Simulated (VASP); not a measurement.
Set up this calculation in VASP 6.6.1, as the native input.

```yaml
Task: relaxation of cell and atoms
Functional: PBEsol
Potentials_or_basis: VASP PAW PBE potentials, release 64 (S)
Cutoff: 600 eV
k_mesh: 6 × 6 × 6
Occupations: gaussian, width 0.02 eV
Spin: no spin polarisation
Dipole_correction: no
Further_INCAR_settings: ALGO = Normal; EDIFF = 1e-06; IBRION = 2; EDIFFG = -0.005; NSW = 100; ISIF = 3
```

The structure of S lies in POSCAR:

```
S
1.0
    5.3830001089      3.1078765619      1.4083300000
   -5.3830001089      3.1078765619      1.4083300000
    0.0000000000     -6.2157531238      1.4083300000
S
6
Direct
    0.5845000000      0.3510000000      0.2465000000
    0.2465000000      0.5845000000      0.3510000000
    0.3510000000      0.2465000000      0.5845000000
    0.4155000000      0.6490000000      0.7535000000
    0.7535000000      0.4155000000      0.6490000000
    0.6490000000      0.7535000000      0.4155000000
```

One way to write it, as run:

INCAR

```
SYSTEM = S
ALGO = Normal
EDIFF = 1E-6
EDIFFG = -0.005
ENCUT = 600
GGA = PS
IBRION = 2
ISIF = 3
ISMEAR = 0
LASPH = .True.
LCHARG = .False.
LREAL = .False.
LWAVE = .False.
NELM = 80
NSW = 100
PREC = Accurate
SIGMA = 0.02
```

KPOINTS

```
k-points
0
Gamma
  6 6 6
  0 0 0
```

Potentials or basis: VASP PAW PBE potentials, release 64 (S).

Command:

```bash
$ cat potpaw_PBE.64/S/POTCAR > POTCAR
$ mpirun -np 1 vasp_std > vasp.out
```

It gave:

```
Relaxed volume                        : 22.90 Å³/atom
Relaxed cell                          : a = 6.204 Å, b = 6.204 Å, c = 6.204 Å, α = 114.69°, β = 114.69°, γ = 114.69°
Space group after relaxing (to 0.1 Å) : R-3 (No. 148)
Energy gained by relaxing             : 3.6 meV/atom
Ionic steps                           : 27
Pressure after relaxing               : 0.0 GPa
Band gap on the k mesh                : 2.06 eV (least direct gap 2.15 eV)
```

Caveat: this functional lacks dispersion, which holds the molecules together, so the pressure and a relaxed volume are unreliable; the PAW data sets were made with another functional, which shifts forces and pressure a little.

Run time: 33 min on 1 thread of Intel(R) Xeon(R) Platinum 8559C (Emerald Rapids) (shared host), peak memory 0.47 GiB.
